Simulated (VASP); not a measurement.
# LiCl (Fm-3m) in VASP: further runs

LiCl is run at these levels: PBE; tasks: single point.

Everything below comes from runs of VASP 6.6.1. Logs are shortened: lines on timing, memory, paths and dates and some standing lists are left out, and cuts for length are marked.

## Step 1: The cell of the first run

The structure is cubic, space group Fm-3m (No. 225). Conventional cell: a = 5.180 Å, b = 5.180 Å, c = 5.180 Å, α = 90.00°, β = 90.00°, γ = 90.00°. Li (site symmetry m-3m) has 6 Cl at 2.59 Å within 3.4 Å. Cl (site symmetry m-3m) has 6 Li at 2.59 Å within 3.4 Å.

## Step 2: Single point, PBE

INCAR

```
PREC     = Accurate       # precision mode
ENCUT    = 750            # plane-wave cutoff, eV
EDIFF    = 1E-6           # SCF threshold, eV
ISMEAR   = 0              # smearing method
SIGMA    = 0.01           # smearing width, eV
LREAL    = F              # projectors in reciprocal space
LASPH    = T              # aspherical terms in the spheres
NELM     = 120            # most SCF steps
ALGO     = Normal         # electronic algorithm
ISIF     = 2              # what is computed and relaxed
LWAVE    = F              # write WAVECAR
LCHARG   = F              # write CHGCAR
GGA      = PE             # functional
NBANDS   = 12             # bands
GGA_COMPAT= F
```

KPOINTS

```
Automatic mesh
0
Gamma
  6 6 6
```

POSCAR

```
LiCl
1.0
    0.0000000000      2.5901654140      2.5901654140
    2.5901654140      0.0000000000      2.5901654140
    2.5901654140      2.5901654140      0.0000000000
Li Cl
1 1
Direct
    0.0000000000      0.0000000000      0.0000000000
    0.5000000000      0.5000000000      0.5000000000
```

Potentials or basis: VASP PAW PBE potentials, release 64 (Li_sv, Cl).

Command:

```
$ cat potpaw_PBE.64/Li_sv/POTCAR potpaw_PBE.64/Cl/POTCAR > POTCAR
$ mpirun -np 1 vasp_std > vasp.out
```

OUTCAR:

```text
PREC = Accurate
   ENCUT = 750
   EDIFF = 1E-6
   ISMEAR = 0
   LREAL = F
   LASPH = T
   NELM = 120
   ISIF = 2
   GGA = PE

 ion  position               nearest neighbor table
   1  0.000  0.000  0.000-   2 2.59   2 2.59   2 2.59   2 2.59   2 2.59   2 2.59
   2  0.500  0.500  0.500-   1 2.59   1 2.59   1 2.59   1 2.59   1 2.59   1 2.59

  LATTYP: Found a face centered cubic cell.
 ALAT       =     5.1803308280

  Lattice vectors:

 A1 = (   0.0000000000,   2.5901654140,   2.5901654140)
 A2 = (   2.5901654140,   0.0000000000,   2.5901654140)
 A3 = (   2.5901654140,   2.5901654140,   0.0000000000)

Analysis of symmetry for initial positions (statically):
=====================================================================
 Subroutine PRICEL returns:
 Original cell was already a primitive cell.

 Routine SETGRP: Setting up the symmetry group for a
 face centered cubic supercell.

 Subroutine GETGRP returns: Found 48 space group operations
 (whereof 48 operations were pure point group operations)
 out of a pool of 48 trial point group operations.

The static configuration has the point symmetry O_h .

Analysis of symmetry for dynamics (positions and initial velocities):
=====================================================================
 Subroutine PRICEL returns:
 Original cell was already a primitive cell.

 Routine SETGRP: Setting up the symmetry group for a
 face centered cubic supercell.

 Subroutine GETGRP returns: Found 48 space group operations
 (whereof 48 operations were pure point group operations)
 out of a pool of 48 trial point group operations.

The dynamic configuration has the point symmetry O_h .

 Subroutine INISYM returns: Found 48 space group operations
 (whereof 48 operations are pure point group operations),
 and found     1 'primitive' translations

----------------------------------------------------------------------------------------

                                     Primitive cell

  volume of cell :      34.7546

  direct lattice vectors                    reciprocal lattice vectors
     0.000000000  2.590165414  2.590165414    -0.193037864  0.193037864  0.193037864
     2.590165414  0.000000000  2.590165414     0.193037864 -0.193037864  0.193037864
     2.590165414  2.590165414  0.000000000     0.193037864  0.193037864 -0.193037864

  length of vectors
     3.663047057  3.663047057  3.663047057     0.334351389  0.334351389  0.334351389

  position of ions in fractional coordinates (direct lattice)
     0.000000000  0.000000000  0.000000000
     0.500000000  0.500000000  0.500000000

  ion indices of the primitive-cell ions
   primitive index   ion index
                 1           1
                 2           2

----------------------------------------------------------------------------------------

 KPOINTS: Automatic mesh

Automatic generation of k-mesh.
 Grid dimensions read from file:
 generate k-points for:    6    6    6

 Generating k-lattice:

  Cartesian coordinates                     Fractional coordinates (reciprocal lattice)
    -0.032172977  0.032172977  0.032172977     0.166666667  0.000000000  0.000000000
     0.032172977 -0.032172977  0.032172977     0.000000000  0.166666667  0.000000000
     0.032172977  0.032172977 -0.032172977     0.000000000  0.000000000  0.166666667

  Length of vectors
     0.055725231  0.055725231  0.055725231

  Shift w.r.t. Gamma in fractional coordinates (k-lattice)
     0.000000000  0.000000000  0.000000000

 Subroutine IBZKPT returns following result:
 ===========================================

 Found     16 irreducible k-points:

 Following reciprocal coordinates:
            Coordinates               Weight
  0.000000  0.000000  0.000000      1.000000
  0.166667  0.000000  0.000000      8.000000
  0.333333  0.000000  0.000000      8.000000
  0.500000  0.000000  0.000000      4.000000
  0.166667  0.166667  0.000000      6.000000
  0.333333  0.166667  0.000000     24.000000
[... 8 lines left out ...]
 -0.333333  0.333333  0.166667     24.000000
 -0.333333  0.500000  0.166667     12.000000
   k-points           NKPTS =     16   k-points in BZ     NKDIM =     16   number of bands    NBANDS=     12
   number of dos      NEDOS =    301   number of ions     NIONS =      2
   total plane-waves  NPLWV =  46656
   dimension x,y,z NGX =    36 NGY =   36 NGZ =   36
   dimension x,y,z NGXF=    72 NGYF=   72 NGZF=   72
   ions per type =               1   1
   NGX,Y,Z   is equivalent  to a cutoff of  16.34, 16.34, 16.34 a.u.
   NGXF,Y,Z  is equivalent  to a cutoff of  32.68, 32.68, 32.68 a.u.
 SYSTEM =  unknown system
   PREC   = accura    normal or accurate (medium, high low for compatibility)
   ISTART =      0    job   : 0-new  1-cont  2-samecut
   ICHARG =      2    charge: 1-file 2-atom 10-const
   ISPIN  =      1    spin polarized calculation?
   LNONCOLLINEAR =      F non collinear calculations
   LSORBIT =      F    spin-orbit coupling
   LASPH  =      T    aspherical Exc in radial PAW
   ENCUT  =  750.0 eV  55.12 Ry    7.42 a.u.   8.18  8.18  8.18*2*pi/ulx,y,z
   NELM   =    120;   NELMIN=  2; NELMDL= -5     # of ELM steps
   EDIFF  = 0.1E-05   stopping-criterion for ELM
   LREAL  =      F    real-space projection
   EDIFFG = 0.1E-04   stopping-criterion for IOM
   NSW    =      0    number of steps for IOM
   IBRION =     -1    ionic relax: 0-MD 1-quasi-New 2-CG
   NFREE  =      0    steps in history (QN), initial steepest desc. (CG)
   ISIF   =      2    stress and relaxation
   ISYM   =      2    0-nonsym 1-usesym 2-fastsym
   POTIM  = 0.5000    time-step for ionic-motion
   TEBEG  =    0.0;   TEEND  =   0.0 temperature during run
   PSTRESS=    0.0 pullay stress
   NELECT =      10.0000    total number of electrons
   NUPDOWN=      -1.0000    fix difference up-down
   EMIN   =  10.00;   EMAX   =-10.00  energy-range for DOS
   EFERMI =   0.00;   METHOD = LEGACY
   ISMEAR =     0;   SIGMA  =   0.01  broadening in eV -4-tet -1-fermi 0-gaus
   EFERMI_NEDOS =   21; number of points for ismear=-14 and -15
   IALGO  =     38    algorithm
   IMIX   =      4    mixing-type and parameters
     AMIX     =   0.40;   BMIX     =  1.00
     AMIX_MAG =   1.60;   BMIX_MAG =  1.00
  volume/ion in A,a.u.               =      17.38       117.27
  Fermi-wavevector in a.u.,A,eV,Ry     =   1.080780  2.042378 15.892769  1.168086
  Thomas-Fermi vector in A             =   2.216780
   LORBIT       =      0    0 simple, 1 ext, 2 COOP (PROOUT), +10 PAW based schemes
   GGA     = PE    functional components
   LHFCALC =     F    Hartree Fock is set to
   AEXX    =    0.0000 exact exchange contribution
   IVDW    =     0    specifies the selected vdW correction
   LEPSILON=     F    determine dielectric tensor
   LRPA    =     F    only Hartree local field effects (RPA)
 non-spin polarized calculation
 Gauss-broadening in eV      SIGMA  =   0.01
  energy-cutoff  :      750.00
  volume of cell :       34.75
 maximum number of plane-waves:      1640
 NGX is ok and might be reduce to    36

 number of electron      10.0000000 magnetization

 Free energy of the ion-electron system (eV)
  ---------------------------------------------------
  ext. energy  EPLUGINS =         0.00000000
  ---------------------------------------------------
  free energy    TOTEN  =        -7.38248544 eV

  energy without entropy =       -7.38248544  energy(sigma->0) =       -7.38248544

 E-fermi :   0.4899     XC(G=0):  -8.6035

 val. band max:        0.3610999843   @ k =   0.0000   0.0000   0.0000
 cond. band min:       6.5289278685   @ k =   0.0000   0.0000   0.0000
 fundamental gap:      6.1678278841
 Fermi energy:         0.4898575980

 k-point     1 :       0.0000    0.0000    0.0000
  band No.  band energies     occupation
      1     -43.2074      2.00000
      2     -12.9348      2.00000
      3       0.3611      2.00000
      4       0.3611      2.00000
      5       0.3611      2.00000
      6       6.5289      0.00000
      7      12.2735      0.00000
      8      12.2735      0.00000
      9      12.2735      0.00000
     10      14.7125      0.00000
     11      14.7125      0.00000
     12      14.7133      0.00000

 k-point     2 :       0.1667    0.0000    0.0000
  band No.  band energies     occupation
      1     -43.2068      2.00000
      2     -12.8125      2.00000
      3      -0.4641      2.00000
      4       0.2955      2.00000
      5       0.2955      2.00000
      6       7.2238      0.00000
      7      11.2172      0.00000
      8      11.8132      0.00000
      9      11.8132      0.00000
     10      13.4910      0.00000
     11      13.4910      0.00000
     12      15.3544      0.00000

 k-point     3 :       0.3333    0.0000    0.0000
  band No.  band energies     occupation
      1     -43.2057      2.00000
      2     -12.5479      2.00000
      3      -1.7690      2.00000
      4       0.1741      2.00000
      5       0.1741      2.00000
      6       7.3615      0.00000
      7      10.3757      0.00000
      8      10.3757      0.00000
      9      11.8661      0.00000
     10      15.3471      0.00000
     11      15.3471      0.00000
     12      16.1425      0.00000
[... 166 lines left out ...]
 k-point    15 :      -0.3333    0.3333    0.1667
  band No.  band energies     occupation
      1     -43.2045      2.00000
      2     -12.2427      2.00000
      3      -1.8961      2.00000
      4      -1.2842      2.00000
      5      -0.3848      2.00000
      6       9.2059      0.00000
      7       9.6367      0.00000
      8      11.2153      0.00000
      9      11.3609      0.00000
     10      15.4230      0.00000
     11      16.1885      0.00000
     12      18.6155      0.00000

 k-point    16 :      -0.3333    0.5000    0.1667
  band No.  band energies     occupation
      1     -43.2044      2.00000
      2     -12.1843      2.00000
      3      -2.0472      2.00000
      4      -1.2093      2.00000
      5      -0.6591      2.00000
      6       9.0082      0.00000
      7       9.7401      0.00000
      8      11.5783      0.00000
      9      11.6263      0.00000
     10      15.0759      0.00000
     11      17.3914      0.00000
     12      18.8550      0.00000

------------------------ aborting loop because EDIFF is reached ----------------------------------------

  FORCE on cell =-STRESS in cart. coord.  units (eV):
  Direction    XX          YY          ZZ          XY          YZ          ZX
  --------------------------------------------------------------------------------------
  -------------------------------------------------------------------------------------
  Total       -0.1321748     -0.1321748     -0.1321748     -0.0000000      0.0000000     -0.0000000
  in kB       -6.0932191     -6.0932191     -6.0932191     -0.0000000      0.0000000     -0.0000000
  external PRESSURE =      -6.0932191 kB  Pullay stress =       0.0000000 kB

 VOLUME and BASIS-vectors are now :
 -----------------------------------------------------------------------------
  energy-cutoff  :      750.00
  volume of cell :       34.75
      direct lattice vectors                 reciprocal lattice vectors
     0.000000000  2.590165414  2.590165414    -0.193037864  0.193037864  0.193037864
     2.590165414  0.000000000  2.590165414     0.193037864 -0.193037864  0.193037864
     2.590165414  2.590165414  0.000000000     0.193037864  0.193037864 -0.193037864

 POSITION                                       TOTAL-FORCE (eV/Angst)
 -----------------------------------------------------------------------------------
      0.00000      0.00000      0.00000         0.000000     -0.000000     -0.000000
      2.59017      2.59017      2.59017         0.000000      0.000000      0.000000
 -----------------------------------------------------------------------------------
    total drift:                                0.000000      0.000000      0.000000

  FREE ENERGIE OF THE ION-ELECTRON SYSTEM (eV)
  ---------------------------------------------------
  free  energy   TOTEN  =        -7.3824854399 eV

  energy  without entropy=       -7.3824854399  energy(sigma->0) =       -7.38248544
```

It took 12 s on 1 thread of Intel Xeon (Emerald Rapids), shared host; peak memory 0.19 GiB.

Results:

- Free energy: -7.3825 eV
- Pressure: -0.6 GPa
- Band gap on the k mesh: 6.17 eV

## Step 3: Single point, PBE

This run uses another cell than the first one, of 16.37 Å³/atom.

INCAR

```
PREC = Accurate
ENCUT = 750
EDIFF = 1E-6
ISMEAR = 0
SIGMA = 0.01
LREAL = False
LASPH = True
NELM = 120
ALGO = Normal
ISIF = 2
LWAVE = False
LCHARG = True
GGA = PE
LELF = True
LVHAR = True
NBANDS = 12
GGA_COMPAT = False
```

KPOINTS is that of step 2.

POSCAR

```
LiCl
1.0
    0.0000000000      2.5388614610      2.5388614610
    2.5388614610      0.0000000000      2.5388614610
    2.5388614610      2.5388614610      0.0000000000
Li Cl
1 1
Direct
    0.0000000000      0.0000000000      0.0000000000
    0.5000000000      0.5000000000      0.5000000000
```

Potentials or basis: VASP PAW PBE potentials, release 64 (Li_sv, Cl).

Command:

```
$ cat potpaw_PBE.64/Li_sv/POTCAR potpaw_PBE.64/Cl/POTCAR > POTCAR
$ mpirun -np 1 vasp_std > vasp.out
```

Wall time 8.8 s (1 thread of Intel Xeon (Emerald Rapids), shared host); peak memory 0.17 GiB.

The run converged. Its results:

- Free energy: -7.3777 eV
- Pressure: 1.4 GPa
- Band gap on the k mesh: 6.51 eV

Levels at points of the mesh, in eV from the valence-band top:
| k point | band 2 | band 3 | band 4 | band 5 | band 6 | band 7 | band 8 | band 9 |
| --- | --- | --- | --- | --- | --- | --- | --- | --- |
| (0.00, 0.00, 0.00) | -13.51 | 0.00 | 0.00 | 0.00 | 6.51 | 11.96 | 11.96 | 11.96 |
| (0.50, 0.00, 0.00) | -12.90 | -2.94 | -0.27 | -0.27 | 6.79 | 9.51 | 9.51 | 13.29 |
| (0.50, 0.50, 0.00) | -12.63 | -3.03 | -1.16 | -1.16 | 7.94 | 8.25 | 12.70 | 14.36 |

A k mesh can miss the band edges.

## Step 4: Single point, PBE

This run uses another cell than the first one, of 17.88 Å³/atom.

INCAR

```
ALGO     = Normal         # electronic algorithm
EDIFF    = 1E-6           # SCF threshold, eV
ENCUT    = 750            # plane-wave cutoff, eV
GGA      = PE             # functional
GGA_COMPAT= F            
ISIF     = 2              # what is computed and relaxed
ISMEAR   = 0              # smearing method
LASPH    = T              # aspherical terms in the spheres
LCHARG   = F              # write CHGCAR
LREAL    = F              # projectors in reciprocal space
LWAVE    = F              # write WAVECAR
NBANDS   = 12             # bands
NELM     = 120            # most SCF steps
PREC     = Accurate       # precision mode
SIGMA    = 0.01           # smearing width, eV
```

KPOINTS

```
k-points
0
Gamma
  6 6 6
```

POSCAR

```
LiCl
1.0
    0.0000000000      2.6150723786      2.6150723786
    2.6150723786      0.0000000000      2.6150723786
    2.6150723786      2.6150723786      0.0000000000
Li Cl
1 1
Direct
    0.0000000000      0.0000000000      0.0000000000
    0.5000000000      0.5000000000      0.5000000000
```

Potentials or basis: VASP PAW PBE potentials, release 64 (Li_sv, Cl).

Command:

```
$ cat potpaw_PBE.64/Li_sv/POTCAR potpaw_PBE.64/Cl/POTCAR > POTCAR
$ mpirun -np 1 vasp_std > vasp.out
```

OUTCAR:

```text
EDIFF = 1E-6
   ENCUT = 750
   GGA = PE
   ISIF = 2
   ISMEAR = 0
   LASPH = T
   LREAL = F
   NELM = 120
   PREC = Accurate

 ion  position               nearest neighbor table
   1  0.000  0.000  0.000-   2 2.62   2 2.62   2 2.62   2 2.62   2 2.62   2 2.62
   2  0.500  0.500  0.500-   1 2.62   1 2.62   1 2.62   1 2.62   1 2.62   1 2.62

  LATTYP: Found a face centered cubic cell.
 ALAT       =     5.2301447572

  Lattice vectors:

[... 418 lines left out ...]

------------------------ aborting loop because EDIFF is reached ----------------------------------------

  FORCE on cell =-STRESS in cart. coord.  units (eV):
  Direction    XX          YY          ZZ          XY          YZ          ZX
  --------------------------------------------------------------------------------------
  -------------------------------------------------------------------------------------
  Total       -0.3110129     -0.3110129     -0.3110129      0.0000000      0.0000000      0.0000000
  in kB      -13.9318184    -13.9318184    -13.9318184      0.0000000      0.0000000      0.0000000
  external PRESSURE =     -13.9318184 kB  Pullay stress =       0.0000000 kB

 VOLUME and BASIS-vectors are now :
 -----------------------------------------------------------------------------
  energy-cutoff  :      750.00
  volume of cell :       35.77
      direct lattice vectors                 reciprocal lattice vectors
     0.000000000  2.615072379  2.615072379    -0.191199297  0.191199297  0.191199297
     2.615072379  0.000000000  2.615072379     0.191199297 -0.191199297  0.191199297
     2.615072379  2.615072379  0.000000000     0.191199297  0.191199297 -0.191199297

 POSITION                                       TOTAL-FORCE (eV/Angst)
 -----------------------------------------------------------------------------------
      0.00000      0.00000      0.00000        -0.000000     -0.000000      0.000000
      2.61507      2.61507      2.61507         0.000000      0.000000     -0.000000
 -----------------------------------------------------------------------------------
    total drift:                                0.000000      0.000000      0.000000

  FREE ENERGIE OF THE ION-ELECTRON SYSTEM (eV)
  ---------------------------------------------------
  free  energy   TOTEN  =        -7.3763654916 eV

  energy  without entropy=       -7.3763654916  energy(sigma->0) =       -7.37636549
```

OSZICAR:

```text
N       E                     dE             d eps       ncg     rms          rms(c)
DAV:   1     0.505686246584E+02    0.50569E+02   -0.53074E+03   384   0.101E+03
DAV:   2    -0.402107637085E+01   -0.54590E+02   -0.52062E+02   496   0.159E+02
DAV:   3    -0.736036471062E+01   -0.33393E+01   -0.33247E+01   520   0.415E+01
DAV:   4    -0.744616501653E+01   -0.85800E-01   -0.85766E-01   524   0.644E+00
DAV:   5    -0.744704116867E+01   -0.87615E-03   -0.87613E-03   520   0.657E-01    0.234E+00
DAV:   6    -0.737012805485E+01    0.76913E-01   -0.17616E-01   504   0.188E+00    0.166E+00
DAV:   7    -0.737173159961E+01   -0.16035E-02   -0.50747E-02   560   0.119E+00    0.915E-01
DAV:   8    -0.737631115780E+01   -0.45796E-02   -0.72086E-03   452   0.620E-01    0.153E-01
DAV:   9    -0.737628885696E+01    0.22301E-04   -0.22353E-04   492   0.111E-01    0.608E-02
DAV:  10    -0.737637012996E+01   -0.81273E-04   -0.13902E-04   444   0.775E-02    0.552E-02
DAV:  11    -0.737636552085E+01    0.46091E-05   -0.16326E-05   500   0.240E-02    0.172E-03
DAV:  12    -0.737636549160E+01    0.29259E-07   -0.66170E-07   444   0.582E-03
   1 F= -.73763655E+01 E0= -.73763655E+01  d E =0.000000E+00
```

stdout:

```text
POSCAR found type information on POSCAR LiCl
 POSCAR found :  2 types and       2 ions
 scaLAPACK will be used
 LDA part: xc-table for (Slater+PW92), standard interpolation
 POSCAR, INCAR and KPOINTS ok, starting setup
 FFT: planning ... GRIDC
 FFT: planning ... GRID_SOFT
 FFT: planning ... GRID
 WAVECAR not read
 entering main loop
```

Run time: 24 s. Hardware: 1 thread of Intel Xeon 8481C, shared host; peak memory 0.19 GiB.

What came out:

- Free energy: -7.3764 eV
- Pressure: -1.4 GPa
- Band gap on the k mesh: 6.01 eV

## Step 5: The runs side by side

| cell | gap on the mesh (eV) | pressure (GPa) |
| --- | --- | --- |
| a = 3.663 Å, angles 60.0°, 2 atoms | 6.17 | -0.6 |
| a = 3.590 Å, angles 60.0°, 2 atoms | 6.51 | 1.4 |
| a = 3.698 Å, angles 60.0°, 2 atoms | 6.01 | -1.4 |

Alike in all rows: task single point; level PBE; potentials or basis VASP PAW PBE potentials, release 64 (Li_sv, Cl); no spin polarisation; k mesh 6 × 6 × 6; cutoff (eV) 750; smearing gaussian 0.01 eV.

Total energies depend on the potentials used, so only differences within one code and one set of settings carry meaning.
